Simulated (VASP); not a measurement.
# SiH2C in VASP: relaxation of the atoms with PBE+D3(BJ)

Aim: the relaxation of the atoms of SiH2C with PBE+D3(BJ).

Everything below comes from runs of VASP 6.6.1. Logs are shortened: lines on timing, memory, paths and dates and some standing lists are left out, and cuts for length are marked.

## 1. The cell of the first run

The cell holds a slab with vacuum, 8 atoms: a = 3.110 Å, b = 3.110 Å, c = 23.858 Å, α = 90.00°, β = 90.00°, γ = 120.00°.

## 2. Relaxation of the atoms, PBE+D3(BJ) (layers slid over each other)

INCAR

```
  ALGO = Normal
  DIPOL = 0.5 0.5 0.366
  EDIFF = 1E-7
  EDIFFG = -0.003
  ENCUT = 520
  GGA = PE
  GGA_COMPAT = F
  IBRION = 2
  IDIPOL = 3
  ISIF = 2
  ISMEAR = 0
  IVDW = 12
  LASPH = T
  LCHARG = F
  LDIPOL = T
  LREAL = F
  LWAVE = F
  NELM = 120
  NELMDL = -8
  NELMIN = 4
  NSW = 40
  PREC = Accurate
  SIGMA = 0.05
```

KPOINTS

```
k-points
0
Gamma
  9 9 1
```

POSCAR

```
SiH2C
1.0
    3.1097591891      0.0000000000      0.0000000000
   -1.5548795945      2.6931304574      0.0000000000
    0.0000000000      0.0000000000     23.8580033792
C Si H
2 2 4
Selective dynamics
Direct
    0.3333333333      0.6666666667      0.2754405497  F F T
    1.0000000000      0.5000000000      0.4879876102  F F T
    0.6666666667      0.3333333333      0.2513100173  F F T
    0.6666666667      0.8333333333      0.4638040580  F F T
    0.3333333333      0.6666666667      0.3217679824  F F T
    0.6666666667      0.3333333333      0.1886159512  F F F
    1.0000000000      0.5000000000      0.5343560338  F F T
    0.6666666667      0.8333333333      0.4011747193  F F T
```

Potentials or basis: VASP PAW PBE potentials, release 64 (C, Si, H).

The run is started by

```
> cat potpaw_PBE.64/C/POTCAR potpaw_PBE.64/Si/POTCAR potpaw_PBE.64/H/POTCAR > POTCAR
> mpirun -np 1 vasp_std > vasp.out
```

OUTCAR:

```text
EDIFF = 1E-7
   EDIFFG = -0.003
   ENCUT = 520
   GGA = PE
   IBRION = 2
   ISIF = 2
   ISMEAR = 0
   IVDW = 12
   LASPH = T
   LREAL = F
   NELM = 120
   NELMDL = -8
   NELMIN = 4
   NSW = 40
   PREC = Accurate
 IVDW          = 12

 ion  position               nearest neighbor table
   1  0.333  0.667  0.275-   5 1.11   3 1.89   3 1.89   3 1.89
   2  0.000  0.500  0.488-   7 1.11   4 1.89   4 1.89   4 1.89
   3  0.667  0.333  0.251-   6 1.50   1 1.89   1 1.89   1 1.89
   4  0.667  0.833  0.464-   8 1.49   2 1.89   2 1.89   2 1.89
   5  0.333  0.667  0.322-   1 1.11
   6  0.667  0.333  0.189-   3 1.50
   7  0.000  0.500  0.534-   2 1.11
   8  0.667  0.833  0.401-   4 1.49

  LATTYP: Found a hexagonal cell.
 ALAT       =     3.1097591891
 C/A-ratio  =     7.6719777733

  Lattice vectors:

 A1 = (   3.1097591891,   0.0000000000,   0.0000000000)
 A2 = (  -1.5548795945,   2.6931304574,   0.0000000000)
 A3 = (   0.0000000000,   0.0000000000,  23.8580033792)

Analysis of symmetry for initial positions (statically):
=====================================================================
 Subroutine PRICEL returns:
 Original cell was already a primitive cell.

 Routine SETGRP: Setting up the symmetry group for a
 hexagonal supercell.

 Subroutine GETGRP returns: Found  2 space group operations
 (whereof  2 operations were pure point group operations)
 out of a pool of 24 trial point group operations.

The static configuration has the point symmetry C_1h.

Analysis of symmetry for dynamics (positions and initial velocities):
=====================================================================
 Subroutine PRICEL returns:
 Original cell was already a primitive cell.

 Routine SETGRP: Setting up the symmetry group for a
 hexagonal supercell.

 Subroutine GETGRP returns: Found  2 space group operations
 (whereof  2 operations were pure point group operations)
 out of a pool of 24 trial point group operations.

The dynamic configuration has the point symmetry C_1h.

Analysis of constrained symmetry for selective dynamics:
=====================================================================
 Subroutine PRICEL returns:
 Original cell was already a primitive cell.

 Routine SETGRP: Setting up the symmetry group for a
 hexagonal supercell.

 Subroutine GETGRP returns: Found  2 space group operations
 (whereof  2 operations were pure point group operations)
 out of a pool of 24 trial point group operations.

The constrained configuration has the point symmetry C_1h.

[... 138 lines left out ...]
   LEPSILON=     F    determine dielectric tensor
   LRPA    =     F    only Hartree local field effects (RPA)
 conjugate gradient relaxation of ions
 non-spin polarized calculation
 Gauss-broadening in eV      SIGMA  =   0.05
  energy-cutoff  :      520.00
  volume of cell :      199.81
 maximum number of plane-waves:      5407
   NGX = 11   NGY = 11   NGZ = 89

 dipolmoment           0.000000      0.000000      0.000006 electrons x Angstroem

--------------------------------------- Ionic step        1  -------------------------------------------

 number of electron      20.0000004 magnetization

 Free energy of the ion-electron system (eV)
  ---------------------------------------------------
  ext. energy  EPLUGINS =         0.00000000
  ---------------------------------------------------
  free energy    TOTEN  =       -43.84542044 eV

  energy without entropy =      -43.84542044  energy(sigma->0) =      -43.84542044

------------------------ aborting loop because EDIFF is reached ----------------------------------------

 Edisp (eV)   -0.80037

 E8    (eV) :    -0.2727
[... 123 lines left out ...]
  FREE ENERGIE OF THE ION-ELECTRON SYSTEM (eV)
  ---------------------------------------------------
  free  energy   TOTEN  =       -44.6458231755 eV

  energy  without entropy=      -44.6458231755  energy(sigma->0) =      -44.64582318

[... ionic steps 4 to 34 ...]

--------------------------------------- Ionic step       35  -------------------------------------------

 number of electron      20.0000003 magnetization

------------------------ aborting loop because EDIFF is reached ----------------------------------------
[... 87 lines left out ...]
--------------------------------------- Ionic step       37  -------------------------------------------

 number of electron      20.0000003 magnetization

 dipolmoment           0.000000      0.000000     -0.161979 electrons x Angstroem

 Free energy of the ion-electron system (eV)
  ---------------------------------------------------
  ext. energy  EPLUGINS =         0.00000000
  ---------------------------------------------------
  free energy    TOTEN  =       -43.85065492 eV

  energy without entropy =      -43.85065492  energy(sigma->0) =      -43.85065492

 E-fermi :  -1.2630     XC(G=0):  -3.9853

 val. band max:       -1.4982612460   @ k =   0.0000   0.0000   0.0000
 cond. band min:       0.5327956062   @ k =   0.0000   0.0000   0.0000
 fundamental gap:      2.0310568522
 Fermi energy:        -1.2629735380

 k-point     1 :       0.0000    0.0000    0.0000
  band No.  band energies     occupation
      1     -16.6739      2.00000
      2     -14.9494      2.00000
      3     -10.3143      2.00000
      4      -8.5776      2.00000
      5      -5.6628      2.00000
      6      -3.7871      2.00000
      7      -3.2279      2.00000
      8      -3.2275      2.00000
      9      -1.4984      2.00000
     10      -1.4983      2.00000
     11       0.5328      0.00000
     12       2.0135      0.00000
     13       2.5960      0.00000
     14       3.2864      0.00000
[... 401 lines left out ...]
      2     -12.2546      2.00000
      3      -9.9875      2.00000
      4      -8.2514      2.00000
      5      -7.4907      2.00000
      6      -6.8798      2.00000
      7      -5.8344      2.00000
      8      -5.3901      2.00000
      9      -5.0459      2.00000
     10      -3.5835      2.00000
     11       1.9721      0.00000
     12       3.4170      0.00000
     13       3.8206      0.00000
     14       4.4040      0.00000
     15       5.1774      0.00000

 [... further k-points ...]

------------------------ aborting loop because EDIFF is reached ----------------------------------------

 vacuum level on the upper side and lower side of the slab       (xc-potential included)        -1.793         1.651

 Edisp (eV)   -0.79550

 E8    (eV) :    -0.2711

  FORCE on cell =-STRESS in cart. coord.  units (eV):
  Direction    XX          YY          ZZ          XY          YZ          ZX
  --------------------------------------------------------------------------------------
  -------------------------------------------------------------------------------------
  Total      -0.14586    -0.15460    -0.06379     0.00756     0.03417     0.05918
  in kB      -1.16962    -1.23965    -0.51153     0.06065     0.27398     0.47454
  external pressure =       -0.97 kB  Pullay stress =        0.00 kB
[... 23 lines left out ...]
  FREE ENERGIE OF THE ION-ELECTRON SYSTEM (eV)
  ---------------------------------------------------
  free  energy   TOTEN  =       -44.6461593240 eV

  energy  without entropy=      -44.6461593240  energy(sigma->0) =      -44.64615932

 reached required accuracy - stopping structural energy minimisation

 vacuum level on the upper side and lower side of the slab         1.172         4.694
```

CONTCAR:

```text
SiH2C
   1.00000000000000
     3.1097591891000000    0.0000000000000000    0.0000000000000000
    -1.5548795945000000    2.6931304574000001    0.0000000000000000
     0.0000000000000000    0.0000000000000000   23.8580033791999995
  C               Si              H
     2     2     4
Selective dynamics
Direct
     0.3333333332999970    0.6666666667000030    0.2754189752723753   F   F   T
     0.0000000000000000    0.5000000000000000    0.4903328977046260   F   F   T
     0.6666666667000030    0.3333333332999970    0.2512775565154114   F   F   T
     0.6666666667000030    0.8333333332999970    0.4661482076775260   F   F   T
     0.3333333332999970    0.6666666667000030    0.3217885649151330   F   F   T
     0.6666666667000030    0.3333333332999970    0.1886159511999992   F   F   F
     0.0000000000000000    0.5000000000000000    0.5367374512051172   F   F   T
     0.6666666667000030    0.8333333332999970    0.4035524927544580   F   F   T

  0.00000000E+00  0.00000000E+00  0.00000000E+00
  0.00000000E+00  0.00000000E+00  0.00000000E+00
  0.00000000E+00  0.00000000E+00  0.00000000E+00
  0.00000000E+00  0.00000000E+00  0.00000000E+00
  0.00000000E+00  0.00000000E+00  0.00000000E+00
  0.00000000E+00  0.00000000E+00  0.00000000E+00
  0.00000000E+00  0.00000000E+00  0.00000000E+00
  0.00000000E+00  0.00000000E+00  0.00000000E+00
```

Wall time 42 min (1 thread of Intel Xeon 8259CL, shared host); peak memory 0.38 GiB.

Results:

| Property | Result |
| --- | --- |
| Free energy | -44.6462 eV |
| Energy gained by relaxing | 0.0 meV/atom |
| Ionic steps | 37 |
| Band gap on the k mesh | 2.03 eV |
| Dispersion energy per atom | -0.099 eV |

The path:
```
step  energy change (eV)  largest force on free atoms (eV/Å)  pressure (GPa)
   1              0.0000                              0.0278           -0.08
   2              0.0000                              0.0516           -0.10
   3              0.0000                              0.0134           -0.09
   4              0.0000                              0.0155           -0.08
   5              0.0000                              0.0107           -0.08
   6             -0.0001                              0.0058           -0.08
   7             -0.0001                              0.0108           -0.07
   8             -0.0001                              0.0069           -0.07
   9             -0.0001                              0.0081           -0.06
  10             -0.0001                              0.0055           -0.06
  11             -0.0001                              0.0099           -0.06
  12             -0.0001                              0.0075           -0.07
  13             -0.0001                              0.0093           -0.07
  14             -0.0001                              0.0095           -0.07
  15             -0.0001                              0.0101           -0.07
  16             -0.0001                              0.0113           -0.07
  17             -0.0001                              0.0138           -0.07
  18             -0.0002                              0.0243           -0.08
  19             -0.0002                              0.0452           -0.09
  20             -0.0002                              0.0445           -0.09
  21             -0.0002                              0.0425           -0.09
  22             -0.0002                              0.0386           -0.09
  23             -0.0002                              0.0305           -0.09
  24             -0.0003                              0.0214           -0.09
  25             -0.0003                              0.0520           -0.08
  26             -0.0003                              0.0291           -0.09
  27             -0.0003                              0.0213           -0.09
  28             -0.0003                              0.0365           -0.08
  29             -0.0003                              0.0171           -0.08
  30             -0.0004                              0.0125           -0.08
  31             -0.0004                              0.0077           -0.08
  32             -0.0004                              0.0127           -0.08
  33             -0.0004                              0.0087           -0.09
  34             -0.0004                              0.0068           -0.09
  35             -0.0004                              0.0032           -0.09
  36             -0.0004                              0.0035           -0.10
  37             -0.0004                              0.0015           -0.10
```

Final structure:
```xyz
8
Lattice="3.1098 0.0000 0.0000 -1.5549 2.6931 0.0000 0.0000 0.0000 23.8580" Properties=species:S:1:pos:R:3 pbc="T T T"
C     0.0000    1.7954    6.5709
C    -0.7774    1.3466   11.6984
Si    1.5549    0.8977    5.9950
Si    0.7774    2.2443   11.1214
H     0.0000    1.7954    7.6772
H     1.5549    0.8977    4.5000
H    -0.7774    1.3466   12.8055
H     0.7774    2.2443    9.6280
```

Caveat: the cell differs from its parent crystal (layers slid over each other).
